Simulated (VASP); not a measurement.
# InP (F-43m) in VASP: further runs, part 2 of 2

VASP 6.6.1. The steps go on from the part before.

## Step 3: Elastic constants, PBEsol

This run uses another cell than the first one, of 21.71 Å³/atom.

The input, INCAR:

```
PREC = Accurate
ENCUT = 600
EDIFF = 1E-8
ISMEAR = 0
SIGMA = 0.01
LREAL = F
LASPH = T
NELM = 80
ALGO = Normal
ISIF = 3
LWAVE = F
LCHARG = F
GGA = PS
IBRION = 6
NFREE = 2
POTIM = 0.015
NSW = 1
```

The input, KPOINTS:

```
Automatic mesh
0
Gamma
  6 6 6
```

The input, POSCAR:

```
InP
1.0
    0.0000000000      2.7897544657      2.7897544657
    2.7897544657      0.0000000000      2.7897544657
    2.7897544657      2.7897544657      0.0000000000
In P
1 1
Direct
    0.0000000000      0.0000000000      0.0000000000
    0.7500000000      0.7500000000      0.7500000000
```

Potentials or basis: VASP PAW PBE potentials, release 64 (In_d, P).

Started as:

```console
cat potpaw_PBE.64/In_d/POTCAR potpaw_PBE.64/P/POTCAR > POTCAR
mpirun -np 1 vasp_std > vasp.out
```

OUTCAR:

```text
PREC = Accurate
   ENCUT = 600
   EDIFF = 1E-8
   ISMEAR = 0
   LREAL = F
   LASPH = T
   NELM = 80
   ISIF = 3
   GGA = PS
   IBRION = 6
   NFREE = 2
   POTIM = 0.015
   NSW = 1

 ion  position               nearest neighbor table
   1  0.000  0.000  0.000-   2 2.42   2 2.42   2 2.42   2 2.42
   2  0.750  0.750  0.750-   1 2.42   1 2.42   1 2.42   1 2.42

  LATTYP: Found a face centered cubic cell.
 ALAT       =     5.5795089314

  Lattice vectors:

 A1 = (   0.0000000000,   2.7897544657,   2.7897544657)
 A2 = (   2.7897544657,   0.0000000000,   2.7897544657)
 A3 = (   2.7897544657,   2.7897544657,   0.0000000000)

Analysis of symmetry for initial positions (statically):
=====================================================================
 Subroutine PRICEL returns:
 Original cell was already a primitive cell.

 Routine SETGRP: Setting up the symmetry group for a
 face centered cubic supercell.

 Subroutine GETGRP returns: Found 24 space group operations
 (whereof 24 operations were pure point group operations)
 out of a pool of 48 trial point group operations.

The static configuration has the point symmetry T_d .

Analysis of symmetry for dynamics (positions and initial velocities):
=====================================================================
 Subroutine PRICEL returns:
 Original cell was already a primitive cell.

 Routine SETGRP: Setting up the symmetry group for a
 face centered cubic supercell.

 Subroutine GETGRP returns: Found 24 space group operations
 (whereof 24 operations were pure point group operations)
 out of a pool of 48 trial point group operations.

The dynamic configuration has the point symmetry T_d .

 Subroutine INISYM returns: Found 24 space group operations
 (whereof 24 operations are pure point group operations),
 and found     1 'primitive' translations

----------------------------------------------------------------------------------------

                                     Primitive cell

  volume of cell :      43.4238

  direct lattice vectors                    reciprocal lattice vectors
     0.000000000  2.789754466  2.789754466    -0.179227242  0.179227242  0.179227242
     2.789754466  0.000000000  2.789754466     0.179227242 -0.179227242  0.179227242
     2.789754466  2.789754466  0.000000000     0.179227242  0.179227242 -0.179227242

  length of vectors
     3.945308601  3.945308601  3.945308601     0.310430690  0.310430690  0.310430690

  position of ions in fractional coordinates (direct lattice)
     0.000000000  0.000000000  0.000000000
     0.750000000  0.750000000  0.750000000

  ion indices of the primitive-cell ions
   primitive index   ion index
                 1           1
                 2           2

[... 298 lines left out ...]
  ---------------------------------------------------
  free energy    TOTEN  =        -8.84339277 eV

  energy without entropy =       -8.84339277  energy(sigma->0) =       -8.84339277

 E-fermi :   6.9441     XC(G=0): -10.1432

 val. band max:        6.8976576126   @ k =   0.0000   0.0000   0.0000
 cond. band min:       8.2058237096   @ k =   0.0000   0.5000   0.5000
 fundamental gap:      1.3081660970
 Fermi energy:         6.9441159268

 k-point     1 :       0.0000    0.0000    0.0000
  band No.  band energies     occupation
      1      -7.7082      2.00000
      2      -7.7024      2.00000
      3      -7.6952      2.00000
      4      -7.4570      2.00000
      5      -7.4569      2.00000
      6      -5.8139      2.00000
      7       6.8437      2.00000
      8       6.8717      2.00000
      9       6.8977      2.00000
     10       8.2551      0.00000
     11      10.8080      0.00000
     12      10.8234      0.00000
     13      10.8406      0.00000
[... 354 lines left out ...]
  band No.  band energies     occupation
      1      -7.9222      2.00000
      2      -7.6274      2.00000
      3      -7.6026      2.00000
      4      -7.4684      2.00000
      5      -7.4284      2.00000
      6      -3.3743      2.00000
      7       0.5367      2.00000
      8       4.2167      2.00000
      9       5.1273      2.00000
     10       9.5972      0.00000
     11      11.2854      0.00000
     12      12.5994      0.00000
     13      13.7671      0.00000

 [... further k-points ...]

------------------------ aborting loop because EDIFF is reached ----------------------------------------

  FORCE on cell =-STRESS in cart. coord.  units (eV):
  Direction    XX          YY          ZZ          XY          YZ          ZX
  --------------------------------------------------------------------------------------
  -------------------------------------------------------------------------------------
  Total        4.0538347      4.0585419      4.0585419      0.0000000     -0.2299963      0.0000000
  in kB      149.5714397    149.7451181    149.7451181      0.0000000     -8.4860085      0.0000000
  external PRESSURE =     149.6872253 kB  Pullay stress =       0.0000000 kB
[... 17 lines left out ...]
  FREE ENERGIE OF THE ION-ELECTRON SYSTEM (eV)
  ---------------------------------------------------
  free  energy   TOTEN  =        -8.8433927691 eV

  energy  without entropy=       -8.8433927691  energy(sigma->0) =       -8.84339277

 INTERNAL STRAIN TENSORS FROM STRAINED CELLS
 ============================================

 INTERNAL STRAIN TENSOR FOR ION    1 for displacements in x,y,z  (eV/Angst):
          X           Y           Z          XY          YZ          ZX
  --------------------------------------------------------------------------------
  x     0.00000    -0.00000    -0.00000    -0.00000   -15.35167    -0.00000
  y    -0.00000    -0.00000    -0.00000    -0.00000    -0.00000   -15.35221
  z    -0.00000    -0.00000     0.00000   -15.35172     0.00000    -0.00000

 INTERNAL STRAIN TENSORS FROM DISPLACED ATOMS
 ============================================

 INTERNAL STRAIN TENSOR FOR ION    1 for displacements in x,y,z  (eV/Angst):
          X           Y           Z          XY          YZ          ZX
  --------------------------------------------------------------------------------
  x     0.00000     0.00000     0.00000     0.00000   -15.33984     0.00000
  y     0.00000    -0.00000     0.00000     0.00000     0.00000   -15.33984
  z     0.00000     0.00000     0.00000   -15.33984     0.00000     0.00000

 INTERNAL STRAIN TENSOR FOR ION    2 for displacements in x,y,z  (eV/Angst):
          X           Y           Z          XY          YZ          ZX
  --------------------------------------------------------------------------------
  x     0.00000     0.00000     0.00000     0.00000    15.33664     0.00000
  y     0.00000    -0.00000     0.00000     0.00000     0.00000    15.33664
  z     0.00000     0.00000     0.00000    15.33664     0.00000     0.00000

 Eigenvectors and eigenvalues of the dynamical matrix
 ----------------------------------------------------

   1 f  =   10.808254 THz    67.910263 2PiTHz  360.524550 cm-1    44.699327 meV
             X         Y         Z           dx          dy          dz
      0.000000  0.000000  0.000000    -0.000000   -0.461010    0.000000
      4.184632  4.184632  4.184632     0.000000    0.887395    0.000000
[... 21 lines left out ...]
   6 f/i=    0.001050 THz     0.006594 2PiTHz    0.035009 cm-1     0.004341 meV
             X         Y         Z           dx          dy          dz
      0.000000  0.000000  0.000000     0.251959   -0.815646    0.242297
      4.184632  4.184632  4.184632     0.130895   -0.423736    0.125875

--------------------------------------------------------------------------------------------------------

 ELASTIC MODULI CONTR FROM IONIC RELAXATION (kBar)
 Direction    XX          YY          ZZ          XY          YZ          ZX
 --------------------------------------------------------------------------------
 XX          -0.0000      0.0000      0.0000      0.0000      0.0000      0.0000
 YY           0.0000     -0.0000      0.0000     -0.0000      0.0000     -0.0000
 ZZ           0.0000      0.0000     -0.0000      0.0000     -0.0000      0.0000
 XY           0.0000     -0.0000      0.0000   -744.3712     -0.0000     -0.0000
 YZ           0.0000      0.0000     -0.0000     -0.0000   -744.3712      0.0000
 ZX           0.0000     -0.0000      0.0000     -0.0000      0.0000   -744.3712
 --------------------------------------------------------------------------------

 TOTAL ELASTIC MODULI (kBar)
 Direction    XX          YY          ZZ          XY          YZ          ZX
 --------------------------------------------------------------------------------
 XX        1349.2578   1036.8794   1036.8794     -0.0000      0.0000     -0.0000
 YY        1036.8794   1349.2578   1036.8794     -0.0000      0.0000     -0.0000
 ZZ        1036.8794   1036.8794   1349.2578      0.0000     -0.0000     -0.0000
 XY          -0.0000     -0.0000      0.0000    391.2585     -0.0000     -0.0000
 YZ           0.0000      0.0000     -0.0000     -0.0000    391.2585      0.0000
 ZX          -0.0000     -0.0000     -0.0000     -0.0000      0.0000    391.2585
 --------------------------------------------------------------------------------
```

OSZICAR:

```text
N       E                     dE             d eps       ncg     rms          rms(c)
DAV:   1     0.125514086197E+03    0.12551E+03   -0.94783E+03   416   0.177E+03
DAV:   2    -0.164091933639E+00   -0.12568E+03   -0.12237E+03   441   0.369E+02
[... 209 lines left out ...]
DAV:   4    -0.884339284698E+01    0.18757E-04   -0.13344E-04  1533   0.114E-01    0.151E-02
DAV:   5    -0.884339293155E+01   -0.84576E-07   -0.25729E-05  1284   0.413E-02    0.117E-02
DAV:   6    -0.884339286863E+01    0.62920E-07   -0.19871E-06  1339   0.164E-02    0.596E-03
DAV:   7    -0.884339279583E+01    0.72806E-07   -0.28129E-07  1459   0.556E-03    0.199E-03
DAV:   8    -0.884339276589E+01    0.29940E-07   -0.14464E-07  1402   0.288E-03    0.690E-04
DAV:   9    -0.884339276914E+01   -0.32551E-08   -0.28344E-08  1171   0.121E-03
  17 F= -.88433928E+01 E0= -.88433928E+01  d E =-.110476E-13
```

stdout:

```text
POSCAR found type information on POSCAR InP
 POSCAR found :  2 types and       2 ions
 scaLAPACK will be used
 -----------------------------------------------------------------------------
|                                                                             |
|                                                                             |
|     You enforced a specific xc type in the INCAR file but a different       |
|     I HOPE YOU KNOW WHAT YOU ARE DOING!                                     |
[... 32 lines left out ...]
 Finite differences progress:
 bond charge predicted
 Finite differences progress:
 bond charge predicted
 Finite differences progress:
 bond charge predicted
 Finite differences progress:
 bond charge predicted
 Finite differences progress:
 bond charge predicted
 Finite differences progress:
 bond charge predicted
 Finite differences progress:
```

Run time: 6.9 min. Hardware: 1 thread of Intel Xeon 8259CL, shared host; peak memory 0.25 GiB.

What came out:

| Quantity | Value |
| --- | --- |
| Elastic constants C11, C12, C44 | 150, 119, 39 GPa |
| Voigt bulk modulus | 129 GPa |
| Highest phonon frequency at Γ, LO-TO splitting left out | 361 cm⁻¹ |

Phonon frequencies in cm⁻¹ (negative: imaginary):
```csv
q point,frequencies
"(0.000, 0.000, 0.000)",0 0 0 361 361 361
```

Elastic tensor in Voigt notation (GPa, in the Cartesian axes of the cell as first typed):
```
150 119 119   0   0   0
119 150 119   0   0   0
119 119 150   0   0   0
  0   0   0  39   0   0
  0   0   0   0  39   0
  0   0   0   0   0  39
```

Clamped-ion elastic tensor (GPa):
```
150 119 119   0   0   0
119 150 119   0   0   0
119 119 150   0   0   0
  0   0   0 114   0   0
  0   0   0   0 114   0
  0   0   0   0   0 114
```

Note on the elastic constants: the cell is under a pressure of 15.0 GPa, the mean of the first three numbers on OUTCAR's first "in kB" line. That line isn't among those quoted here. By the convention of its IBRION = 6 tables, VASP leaves the pressure out of the nine constants of the upper-left block (C11, C12, …, C33). The slopes of stress against strain, which give the moduli and decide stability, include it. So 15.0 GPa was added to those nine, and the others, such as C44, are unchanged. That makes C11 150 GPa in place of 135, and the Voigt bulk modulus 129 GPa in place of 114. The table in the OUTCAR excerpt is as VASP printed it.

Caveat: the cell is under stress, which shifts elastic constants; the PAW data sets were made with another functional, which shifts forces and pressure a little; spin-orbit coupling is left out, which moves the levels of the heavy elements.

## Step 4: Elastic constants, PBEsol

This run uses another cell than the first one, of 22.65 Å³/atom.

The input, INCAR:

```
ALGO = Normal ; EDIFF = 1E-8
ENCUT = 600 ; GGA = PS
IBRION = 6 ; ISIF = 3
ISMEAR = 0 ; LASPH = T
LCHARG = F ; LREAL = F
LWAVE = F ; NELM = 60
NFREE = 2 ; NSW = 1
POTIM = 0.015 ; PREC = Accurate
SIGMA = 0.01
```

The input, KPOINTS:

```
k-points
0
Gamma
  6 6 6
```

The input, POSCAR:

```
InP
1.0
    0.0000000000      2.8292342537      2.8292342537
    2.8292342537      0.0000000000      2.8292342537
    2.8292342537      2.8292342537      0.0000000000
In P
1 1
Direct
    0.0000000000      0.0000000000      0.0000000000
    0.7500000000      0.7500000000      0.7500000000
```

Started as:

```console
cat potpaw_PBE.64/In_d/POTCAR potpaw_PBE.64/P/POTCAR > POTCAR
mpirun -np 1 vasp_std > vasp.out
```

Wall time 7.7 min (1 thread of Intel Xeon 8259CL, shared host); peak memory 0.25 GiB.

The run converged. Its results:

| Item | Value |
| --- | --- |
| Elastic constants C11, C12, C44 | 133, 98, 42 GPa |
| Voigt bulk modulus | 110 GPa |
| Highest phonon frequency at Γ, LO-TO splitting left out | 342 cm⁻¹ |

Phonon frequencies in cm⁻¹ (negative: imaginary):
```csv
q point,frequencies
"(0.000, 0.000, 0.000)",0 0 0 342 342 342
```

Elastic tensor in Voigt notation (GPa, in the Cartesian axes of the cell as first typed):
```
133  98  98   0   0   0
 98 133  98   0   0   0
 98  98 133   0   0   0
  0   0   0  42   0   0
  0   0   0   0  42   0
  0   0   0   0   0  42
```

Clamped-ion elastic tensor (GPa):
```
133  98  98   0   0   0
 98 133  98   0   0   0
 98  98 133   0   0   0
  0   0   0  99   0   0
  0   0   0   0  99   0
  0   0   0   0   0  99
```

Note on the elastic constants: here the cell is under a pressure of 9.9 GPa, so 9.9 GPa was added to the nine constants of the upper-left block (C11, C12, …, C33). That makes C11 133 GPa in place of 123, and the Voigt bulk modulus 110 GPa in place of 100.

Caveat: the cell is under stress, which shifts elastic constants; the PAW data sets were made with another functional, which shifts forces and pressure a little; spin-orbit coupling is left out, which moves the levels of the heavy elements.

## Step 5: Elastic constants, PBEsol

This run uses another cell than the first one, of 23.31 Å³/atom.

The input, INCAR:

```
PREC = Accurate
ENCUT = 600
EDIFF = 1E-8
ISMEAR = 0
SIGMA = 0.01
LREAL = False
LASPH = True
NELM = 80
ALGO = Normal
ISIF = 3
LWAVE = False
LCHARG = True
GGA = PS
IBRION = 6
NFREE = 2
POTIM = 0.015
NSW = 1
```

The input, KPOINTS:

```
Automatic mesh
0
Gamma
  6 6 6
```

The input, POSCAR:

```
InP
1.0
    0.0000000000      2.8566394728      2.8566394728
    2.8566394728      0.0000000000      2.8566394728
    2.8566394728      2.8566394728      0.0000000000
In P
1 1
Direct
    0.0000000000      0.0000000000      0.0000000000
    0.7500000000      0.7500000000      0.7500000000
```

Started as:

```console
cat potpaw_PBE.64/In_d/POTCAR potpaw_PBE.64/P/POTCAR > POTCAR
mpirun -np 1 vasp_std > vasp.out
```

Run time: 7.6 min. Hardware: 1 thread of Intel Xeon 8259CL, shared host; peak memory 0.25 GiB.

It converged, with:

- Elastic constants C11, C12, C44: 123, 85, 43 GPa
- Voigt bulk modulus: 97 GPa
- Highest phonon frequency at Γ, LO-TO splitting left out: 330 cm⁻¹

Phonon frequencies in cm⁻¹ (negative: imaginary):
```
              q point        frequencies
(0.000, 0.000, 0.000)  0 0 0 330 330 330
```

Elastic tensor in Voigt notation (GPa, in the Cartesian axes of the cell as first typed):
```
123  85  85   0   0   0
 85 123  85   0   0   0
 85  85 123   0   0   0
  0   0   0  43   0   0
  0   0   0   0  43   0
  0   0   0   0   0  43
```

Clamped-ion elastic tensor (GPa):
```
123  85  85   0   0   0
 85 123  85   0   0   0
 85  85 123   0   0   0
  0   0   0  91   0   0
  0   0   0   0  91   0
  0   0   0   0   0  91
```

Note on the elastic constants: here the cell is under a pressure of 7.0 GPa, so 7.0 GPa was added to the nine constants of the upper-left block (C11, C12, …, C33). That makes C11 123 GPa in place of 116, and the Voigt bulk modulus 97 GPa in place of 90.

Caveat: the cell is under stress, which shifts elastic constants; the PAW data sets were made with another functional, which shifts forces and pressure a little; spin-orbit coupling is left out, which moves the levels of the heavy elements.

## Step 6: Elastic constants, PBEsol

This run uses another cell than the first one, of 24.08 Å³/atom.

The input, INCAR:

```
SYSTEM = InP
PREC = Accurate
ENCUT = 600
EDIFF = 1E-8
ISMEAR = 0
SIGMA = 0.01
LREAL = .False.
LASPH = .True.
NELM = 60
ALGO = Normal
ISIF = 3
LWAVE = .False.
LCHARG = .True.
GGA = PS
IBRION = 6
NFREE = 2
POTIM = 0.015
NSW = 1
```

The input, KPOINTS:

```
regular mesh
0
Gamma
  6 6 6
  0 0 0
```

The input, POSCAR:

```
InP
1.0
    0.0000000000      2.8878726652      2.8878726652
    2.8878726652      0.0000000000      2.8878726652
    2.8878726652      2.8878726652      0.0000000000
In P
1 1
Direct
    0.0000000000      0.0000000000      0.0000000000
    0.7500000000      0.7500000000      0.7500000000
```

Potentials or basis: VASP PAW PBE potentials, release 64 (In_d, P).

Started as:

```console
cat potpaw_PBE.64/In_d/POTCAR potpaw_PBE.64/P/POTCAR > POTCAR
mpirun -np 1 vasp_std > vasp.out
```

It took 11 min on 1 thread of Intel Xeon 8259CL, shared host; peak memory 0.28 GiB.

The run converged. Its results:

```
Elastic constants C11, C12, C44                         : 112, 72, 44 GPa
Voigt bulk modulus                                      : 85 GPa
Highest phonon frequency at Γ, LO-TO splitting left out : 316 cm⁻¹
```

Phonon frequencies in cm⁻¹ (negative: imaginary):
```
              q point        frequencies
(0.000, 0.000, 0.000)  0 0 0 316 316 316
```

Elastic tensor in Voigt notation (GPa, in the Cartesian axes of the cell as first typed):
```
112  72  72   0   0   0
 72 112  72   0   0   0
 72  72 112   0   0   0
  0   0   0  44   0   0
  0   0   0   0  44   0
  0   0   0   0   0  44
```

Clamped-ion elastic tensor (GPa):
```
112  72  72   0   0   0
 72 112  72   0   0   0
 72  72 112   0   0   0
  0   0   0  81   0   0
  0   0   0   0  81   0
  0   0   0   0   0  81
```

Note on the elastic constants: here the cell is under a pressure of 4.0 GPa, so 4.0 GPa was added to the nine constants of the upper-left block (C11, C12, …, C33). That makes C11 112 GPa in place of 108, and the Voigt bulk modulus 85 GPa in place of 81.

Caveat: the cell is under stress, which shifts elastic constants; the PAW data sets were made with another functional, which shifts forces and pressure a little; spin-orbit coupling is left out, which moves the levels of the heavy elements.
